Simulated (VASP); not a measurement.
Here is a VASP 6.6.1 calculation.

File INCAR:

```
PREC = Accurate ; ENCUT = 600
EDIFF = 1E-6 ; ISMEAR = 0
SIGMA = 0.01 ; LREAL = F
LASPH = T ; NELM = 120
ALGO = Normal ; ISIF = 2
LWAVE = F ; LCHARG = F
GGA = RP ; NBANDS = 28
GGA_COMPAT = F
```

Contents of KPOINTS:

```
regular mesh
0
Gamma
  4 4 4
```

POSCAR

```
BaZrO3
1.0
    4.1913400000      0.0000000000      0.0000000000
    0.0000000000      4.1913400000      0.0000000000
    0.0000000000      0.0000000000      4.1913400000
Ba Zr O
1 1 3
Direct
    0.0000000000      0.0000000000      0.0000000000
    0.5000000000      0.5000000000      0.5000000000
    0.0000000000      0.5000000000      0.5000000000
    0.5000000000      0.0000000000      0.5000000000
    0.5000000000      0.5000000000      0.0000000000
```

Potentials or basis: VASP PAW PBE potentials, release 64 (Ba_sv, Zr_sv, O).

The run is started by

```bash
$ cat potpaw_PBE.64/Ba_sv/POTCAR potpaw_PBE.64/Zr_sv/POTCAR potpaw_PBE.64/O/POTCAR > POTCAR
$ mpirun -np 1 vasp_std > vasp.out
```

Question: Estimate the pressure.

Answer: 8.5 GPa.

Question: Predict the band gap on the k mesh.

Answer: 3.23 eV (least direct gap 3.46 eV).

Caveat: the cell stands under pressure; the PAW data sets were made with another functional, which shifts forces and pressure a little; spin-orbit coupling is left out, which moves the levels of the heavy elements. A k mesh can miss the band edges.

Run time: the RPBE single point behind this (5 atoms in its input) took 26 s of wall time on one MPI rank of Intel Xeon 8481C. The host was shared with other jobs, which can slow a run.
